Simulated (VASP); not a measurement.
# Sn6Ge (R-3) in VASP: single point with PBE

Aim: the single point of Sn6Ge with PBE.

Program: VASP 6.6.1. These are calculated values, not measurements. Logs are shortened: lines on timing, memory, paths and dates and some standing lists are left out, and cuts for length are marked.

## Step 1: The cell of the first run

It takes space group R-3 (No. 148, trigonal). Conventional cell: a = 6.274 Å, b = 6.274 Å, c = 16.697 Å, α = 90.00°, β = 90.00°, γ = 120.00°. Sn (site symmetry 1) has 1 Ge at 2.91 Å and 10 Sn at 3.24 to 3.89 Å within 3.9 Å. Within 3.8 Å of Ge (site symmetry -3) lie 6 Sn at 2.91 Å.

The cell was generated, and may not be a known phase.

## Step 2: Single point, PBE

INCAR

```
PREC = Accurate
ENCUT = 520
EDIFF = 1E-6
ISMEAR = 0
SIGMA = 0.1
LREAL = False
LASPH = True
NELM = 100
ALGO = Fast
ISIF = 2
LWAVE = False
LCHARG = False
GGA = PE
NBANDS = 58
```

KPOINTS

```
regular mesh
0
Gamma
  6 6 6
```

POSCAR

```
Sn6Ge
1.0
    3.1369716420      1.8111314220      5.5658184287
   -3.1369716420      1.8111314220      5.5658184287
    0.0000000000     -3.6222628439      5.5658184288
Sn Ge
6 1
Direct
    0.3047846449      0.9184519024      0.5087389667
    0.5087389667      0.3047846449      0.9184519024
    0.0815480976      0.4912610333      0.6952153551
    0.4912610333      0.6952153551      0.0815480976
    0.6952153551      0.0815480976      0.4912610333
    0.9184519024      0.5087389667      0.3047846449
    0.0000000000      0.0000000000      0.0000000000
```

Potentials or basis: VASP PAW PBE potentials, release 64 (Sn_d, Ge_d).

Run with:

```
> cat potpaw_PBE.64/Sn_d/POTCAR potpaw_PBE.64/Ge_d/POTCAR > POTCAR
> mpirun -np 1 vasp_std > vasp.out
```

OUTCAR:

```text
PREC = Accurate
   ENCUT = 520
   EDIFF = 1E-6
   ISMEAR = 0
   LREAL = False
   LASPH = True
   NELM = 100
   ISIF = 2
   GGA = PE

 ion  position               nearest neighbor table
   1  0.305  0.918  0.509-   7 2.91   3 3.24   4 3.24   5 3.25   6 3.26   2 3.26   6 3.40   2 3.40
                             5 3.62
   2  0.509  0.305  0.918-   7 2.91   3 3.24   5 3.24   4 3.25   6 3.26   1 3.26   1 3.40   6 3.40
                             4 3.62
   3  0.082  0.491  0.695-   7 2.91   1 3.24   2 3.24   6 3.25   5 3.26   4 3.26   5 3.40   4 3.40
                             6 3.62
   4  0.491  0.695  0.082-   7 2.91   6 3.24   1 3.24   2 3.25   3 3.26   5 3.26   5 3.40   3 3.40
                             2 3.62
   5  0.695  0.082  0.491-   7 2.91   6 3.24   2 3.24   1 3.25   3 3.26   4 3.26   3 3.40   4 3.40
                             1 3.62
   6  0.918  0.509  0.305-   7 2.91   5 3.24   4 3.24   3 3.25   1 3.26   2 3.26   1 3.40   2 3.40
                             3 3.62
   7  0.000  0.000  0.000-   2 2.91   4 2.91   3 2.91   6 2.91   5 2.91   1 2.91

  LATTYP: Found a trigonal (rhomboedric) cell.
 ALAT       =     6.6407170465
 COS(alpha) =     0.5537058137

  Lattice vectors:

 A1 = (   3.1369716420,   1.8111314220,   5.5658184287)
 A2 = (  -3.1369716420,   1.8111314220,   5.5658184287)
 A3 = (   0.0000000000,  -3.6222628439,   5.5658184288)

Analysis of symmetry for initial positions (statically):
=====================================================================
 Subroutine PRICEL returns:
 Original cell was already a primitive cell.

 Routine SETGRP: Setting up the symmetry group for a
 trigonal (rhombohedral) supercell.

 Subroutine GETGRP returns: Found  6 space group operations
 (whereof  6 operations were pure point group operations)
 out of a pool of 12 trial point group operations.

The static configuration has the point symmetry S_6 .

Analysis of symmetry for dynamics (positions and initial velocities):
=====================================================================
 Subroutine PRICEL returns:
 Original cell was already a primitive cell.

 Routine SETGRP: Setting up the symmetry group for a
 trigonal (rhombohedral) supercell.

 Subroutine GETGRP returns: Found  6 space group operations
 (whereof  6 operations were pure point group operations)
 out of a pool of 12 trial point group operations.

The dynamic configuration has the point symmetry S_6 .

 Subroutine INISYM returns: Found  6 space group operations
 (whereof  6 operations are pure point group operations),
 and found     1 'primitive' translations

----------------------------------------------------------------------------------------

                                     Primitive cell

  volume of cell :     189.7321

  direct lattice vectors                    reciprocal lattice vectors
     3.136971642  1.811131422  5.565818429     0.159389391  0.092023508  0.059889365
    -3.136971642  1.811131422  5.565818429    -0.159389391  0.092023508  0.059889365
     0.000000000 -3.622262844  5.565818429     0.000000000 -0.184047016  0.059889365

  length of vectors
     6.640717047  6.640717047  6.640717047     0.193545964  0.193545964  0.193545964

  position of ions in fractional coordinates (direct lattice)
     0.304784645  0.918451902  0.508738967
     0.508738967  0.304784645  0.918451902
     0.081548098  0.491261033  0.695215355
     0.491261033  0.695215355  0.081548098
     0.695215355  0.081548098  0.491261033
     0.918451902  0.508738967  0.304784645
     0.000000000  0.000000000  0.000000000

  ion indices of the primitive-cell ions
   primitive index   ion index
                 1           1
                 2           2
                 3           3
                 4           4
                 5           5
                 6           6
                 7           7

----------------------------------------------------------------------------------------

 KPOINTS: regular mesh

Automatic generation of k-mesh.
 Grid dimensions read from file:
 generate k-points for:    6    6    6

 Generating k-lattice:

  Cartesian coordinates                     Fractional coordinates (reciprocal lattice)
     0.026564899  0.015337251  0.009981561     0.166666667  0.000000000  0.000000000
    -0.026564899  0.015337251  0.009981561     0.000000000  0.166666667  0.000000000
     0.000000000 -0.030674503  0.009981561     0.000000000  0.000000000  0.166666667

  Length of vectors
     0.032257661  0.032257661  0.032257661

  Shift w.r.t. Gamma in fractional coordinates (k-lattice)
     0.000000000  0.000000000  0.000000000

 Subroutine IBZKPT returns following result:
 ===========================================

 Found     40 irreducible k-points:

 Following reciprocal coordinates:
            Coordinates               Weight
  0.000000  0.000000  0.000000      1.000000
  0.166667  0.000000  0.000000      6.000000
  0.333333  0.000000  0.000000      6.000000
  0.500000  0.000000  0.000000      3.000000
  0.166667  0.166667  0.000000      6.000000
  0.333333  0.166667  0.000000      6.000000
[... 16 lines left out ...]
  0.333333  0.333333  0.166667      6.000000
  0.500000  0.333333  0.166667      6.000000
 [... further k-points ...]
   k-points           NKPTS =     40   k-points in BZ     NKDIM =     40   number of bands    NBANDS=     58
   number of dos      NEDOS =    301   number of ions     NIONS =      7
   total plane-waves  NPLWV = 125000
   dimension x,y,z NGX =    50 NGY =   50 NGZ =   50
   dimension x,y,z NGXF=   100 NGYF=  100 NGZF=  100
   ions per type =               6   1
   NGX,Y,Z   is equivalent  to a cutoff of  12.52, 12.52, 12.52 a.u.
   NGXF,Y,Z  is equivalent  to a cutoff of  25.03, 25.03, 25.03 a.u.
 SYSTEM =  unknown system
   PREC   = accura    normal or accurate (medium, high low for compatibility)
   ISTART =      0    job   : 0-new  1-cont  2-samecut
   ICHARG =      2    charge: 1-file 2-atom 10-const
   ISPIN  =      1    spin polarized calculation?
   LNONCOLLINEAR =      F non collinear calculations
   LSORBIT =      F    spin-orbit coupling
   LASPH  =      T    aspherical Exc in radial PAW
   ENCUT  =  520.0 eV  38.22 Ry    6.18 a.u.  12.35 12.35 12.35*2*pi/ulx,y,z
   NELM   =    100;   NELMIN=  2; NELMDL= -5     # of ELM steps
   EDIFF  = 0.1E-05   stopping-criterion for ELM
   LREAL  =      F    real-space projection
   EDIFFG = 0.1E-04   stopping-criterion for IOM
   NSW    =      0    number of steps for IOM
   IBRION =     -1    ionic relax: 0-MD 1-quasi-New 2-CG
   NFREE  =      0    steps in history (QN), initial steepest desc. (CG)
   ISIF   =      2    stress and relaxation
   ISYM   =      2    0-nonsym 1-usesym 2-fastsym
   POTIM  = 0.5000    time-step for ionic-motion
   TEBEG  =    0.0;   TEEND  =   0.0 temperature during run
   PSTRESS=    0.0 pullay stress
   NELECT =      98.0000    total number of electrons
   NUPDOWN=      -1.0000    fix difference up-down
   EMIN   =  10.00;   EMAX   =-10.00  energy-range for DOS
   EFERMI =   0.00;   METHOD = LEGACY
   ISMEAR =     0;   SIGMA  =   0.10  broadening in eV -4-tet -1-fermi 0-gaus
   EFERMI_NEDOS =   21; number of points for ismear=-14 and -15
   IALGO  =     68    algorithm
   IMIX   =      4    mixing-type and parameters
     AMIX     =   0.40;   BMIX     =  1.00
     AMIX_MAG =   1.60;   BMIX_MAG =  1.00
  volume/ion in A,a.u.               =      27.10       182.91
  Fermi-wavevector in a.u.,A,eV,Ry     =   1.313520  2.482192 23.474593  1.725334
  Thomas-Fermi vector in A             =   2.443837
   LORBIT       =      0    0 simple, 1 ext, 2 COOP (PROOUT), +10 PAW based schemes
   GGA     = PE    functional components
   LHFCALC =     F    Hartree Fock is set to
   AEXX    =    0.0000 exact exchange contribution
   IVDW    =     0    specifies the selected vdW correction
   LEPSILON=     F    determine dielectric tensor
   LRPA    =     F    only Hartree local field effects (RPA)
 non-spin polarized calculation
 RMM-DIIS sequential band-by-band and
 Gauss-broadening in eV      SIGMA  =   0.10
  energy-cutoff  :      520.00
  volume of cell :      189.73
 maximum number of plane-waves:      5142
 NGX is ok and might be reduce to    50

 number of electron      98.0000003 magnetization

 Free energy of the ion-electron system (eV)
  ---------------------------------------------------
  ext. energy  EPLUGINS =         0.00000000
  ---------------------------------------------------
  free energy    TOTEN  =       -26.91796847 eV

  energy without entropy =      -26.90131032  energy(sigma->0) =      -26.90963940

 E-fermi :   7.3580     XC(G=0): -10.2225

 val. band max:        7.3435517469   @ k =   0.5000   0.5000   0.3333
 cond. band min:       7.4085147006   @ k =  -0.3333   0.3333   0.3333
 fundamental gap:      0.0649629537
 Fermi energy:         7.3580469989

 k-point     1 :       0.0000    0.0000    0.0000
  band No.  band energies     occupation
      1     -17.1639      2.00000
      2     -17.1639      2.00000
      3     -17.1466      2.00000
      4     -17.1466      2.00000
      5     -17.1416      2.00000
      6     -14.1534      2.00000
[... 50 lines left out ...]
     57      12.2407      0.00000
     58      12.4392      0.00000

 k-point     2 :       0.1667    0.0000    0.0000
  band No.  band energies     occupation
      1     -17.1639      2.00000
      2     -17.1639      2.00000
      3     -17.1466      2.00000
      4     -17.1466      2.00000
      5     -17.1416      2.00000
      6     -14.1582      2.00000
[... 50 lines left out ...]
     57      11.8663      0.00000
     58      12.4409      0.00000

 k-point     3 :       0.3333    0.0000    0.0000
  band No.  band energies     occupation
      1     -17.1640      2.00000
      2     -17.1639      2.00000
      3     -17.1466      2.00000
      4     -17.1466      2.00000
      5     -17.1416      2.00000
      6     -14.1641      2.00000
[... 1216 lines left out ...]
      3     -17.1466      2.00000
      4     -17.1466      2.00000
      5     -17.1416      2.00000
      6     -14.1580      2.00000
[... 50 lines left out ...]
     57      11.3751      0.00000
     58      12.1183      0.00000

 k-point    24 :       0.5000    0.3333    0.1667
  band No.  band energies     occupation
      1     -17.1640      2.00000
      2     -17.1639      2.00000
      3     -17.1466      2.00000
      4     -17.1466      2.00000
      5     -17.1416      2.00000
      6     -14.1617      2.00000
[... 50 lines left out ...]
     57      11.4853      0.00000
     58      11.8417      0.00000

 [... further k-points ...]

------------------------ aborting loop because EDIFF is reached ----------------------------------------

  FORCE on cell =-STRESS in cart. coord.  units (eV):
  Direction    XX          YY          ZZ          XY          YZ          ZX
  --------------------------------------------------------------------------------------
  -------------------------------------------------------------------------------------
  Total       -0.0470577     -0.0470577     -0.0771033      0.0000000      0.0000000     -0.0000000
  in kB       -0.3973751     -0.3973751     -0.6510927      0.0000000      0.0000000     -0.0000000
  external PRESSURE =      -0.4819477 kB  Pullay stress =       0.0000000 kB

 VOLUME and BASIS-vectors are now :
 -----------------------------------------------------------------------------
  energy-cutoff  :      520.00
  volume of cell :      189.73
      direct lattice vectors                 reciprocal lattice vectors
     3.136971642  1.811131422  5.565818429     0.159389391  0.092023508  0.059889365
    -3.136971642  1.811131422  5.565818429    -0.159389391  0.092023508  0.059889365
     0.000000000 -3.622262844  5.565818429     0.000000000 -0.184047016  0.059889365

 POSITION                                       TOTAL-FORCE (eV/Angst)
 -----------------------------------------------------------------------------------
     -1.92506      0.37266      9.63986         0.000967      0.000547      0.000267
      0.63980     -1.85348      9.63986        -0.000957      0.000564      0.000267
     -1.28526     -1.48082      7.05759         0.000010      0.001111     -0.000267
     -0.63980      1.85348      7.05759         0.000957     -0.000564     -0.000267
      1.92506     -0.37266      7.05759        -0.000967     -0.000547     -0.000267
      1.28526      1.48082      9.63986        -0.000010     -0.001111      0.000267
      0.00000      0.00000      0.00000        -0.000000      0.000000     -0.000000
 -----------------------------------------------------------------------------------
    total drift:                               -0.000000      0.000000     -0.000000

  FREE ENERGIE OF THE ION-ELECTRON SYSTEM (eV)
  ---------------------------------------------------
  free  energy   TOTEN  =       -26.9179684743 eV

  energy  without entropy=      -26.9013103167  energy(sigma->0) =      -26.90963940
```

It took 25 min on 1 thread of Intel Xeon 6975P-C (Granite Rapids), shared host; peak memory 0.55 GiB.

What came out:

| Property | Result |
| --- | --- |
| Free energy | -26.9180 eV |
| Pressure | 0.0 GPa |
| Band gap on the k mesh | zero (bands 49 and 50 overlap by 2.02 eV) |

Caveat: spin-orbit coupling is left out, which moves the levels of the heavy elements.

The gap in the log of VASP goes by the Fermi energy; the results here count the filled bands.